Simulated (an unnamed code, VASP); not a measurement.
# ZrAgO4 in VASP and in the unnamed code

```
Zr Ag O
1.0
     3.66651    0.00000    0.00000
     0.00000    3.66651    0.00000
     0.00000    0.00000    5.19302
Zr Ag O
1 1 4
Direct
  0.00000 0.00000 0.00000
  0.50000 0.50000 0.50000
  0.50000 0.00000 0.23675
  0.00000 0.50000 0.76325
  0.50000 0.00000 0.76325
  0.00000 0.50000 0.23675
```

Alike in both runs: functional PBE; k mesh 10 × 10 × 8; occupations gaussian, width 0.1 eV; no spin polarisation.

The unnamed code relaxed the structure, and its values are those at the end. VASP's run is a single point on that final structure, the one shown.

|  | VASP | unnamed code |
| --- | --- | --- |
| version | VASP 6.6.1 | unnamed code |
| potentials or method | VASP PAW PBE potentials, release 64 (Zr_sv, Ag, O) | scalar-relativistic, plane waves, PAW |
| plane-wave cutoff (eV) | 520 | 420 |
| valence electrons in the cell | 47 | 55 |

```tsv
	VASP	unnamed code	unnamed code less VASP
gap on the k mesh at the Fermi level (eV)	none	none	-
pressure (GPa)	0.1	0.0	-0.08
```

A gap of «none» marks a metal or a gap that the smearing closes. VASP's potentials hold 47 valence electrons a cell and the unnamed code's 55, so a difference there can come from the potentials and not from the codes.

Run times:

|  | VASP | unnamed code |
| --- | --- | --- |
| wall time | not given | 25 s |
| run on | 1 core | 1 thread |
| processor | virtual AMD Turin | Intel Xeon Platinum 8488C (Sapphire Rapids) |
| launch command | `mpirun -np 1 vasp_std > vasp.out` | `dft run input.yaml --threads 1 --pin off --max-ram 2048MiB --backend cpu --events-out ev --progress --plain --runs-dir out` |

Each run was timed once on a host shared with other jobs, which can slow it. The unnamed code's time covers its whole relaxation, of 2 steps. The unnamed code was a development build. These times show the scale of the cost.
